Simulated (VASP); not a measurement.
**Y: single point with r2SCAN**

Y:

```
CELL_PARAMETERS angstrom
3.62337 0.00000 0.00000
-1.81169 3.13793 0.00000
0.00000 0.00000 5.69285
ATOMIC_POSITIONS crystal
Y 0.33333 0.66667 0.25000
Y 0.66666 0.33333 0.75000
```

```
Program             : VASP 6.6.1
Task                : single point
Functional          : r2SCAN
Potentials or basis : VASP PAW PBE potentials, release 64 (Y_sv)
Cutoff              : 550 eV
k mesh              : 11 × 11 × 6
Occupations         : fermi-dirac, width 0.1 eV
Spin                : no spin polarisation
```

| Item | Value |
| --- | --- |
| Pressure | 1.6 GPa |
| Band gap on the k mesh | zero (bands 11 and 12 overlap by 1.61 eV) |

Stress tensor (GPa, compression positive):
```
1.89 0.00 0.00
0.00 1.89 0.00
0.00 0.00 1.12
```

Levels at points of the mesh, in eV from the Fermi level:
```
           k point  band 7  band 8  band 9  band 10  band 11  band 12  band 13  band 14  band 15  band 16
(0.00, 0.00, 0.00)  -23.17  -23.15   -4.93    -1.91     0.78     2.01     2.01     2.35     2.69     2.69
(0.00, 0.00, 0.50)  -23.21  -23.21   -3.42    -3.42     1.07     1.07     1.94     1.94     1.94     1.94
```

It took 15 min on 1 thread of Intel Xeon 8259CL, with other jobs on the host, peak memory 0.3 GiB.

Caveat: the PAW data sets were made with another functional, which shifts forces and pressure a little.
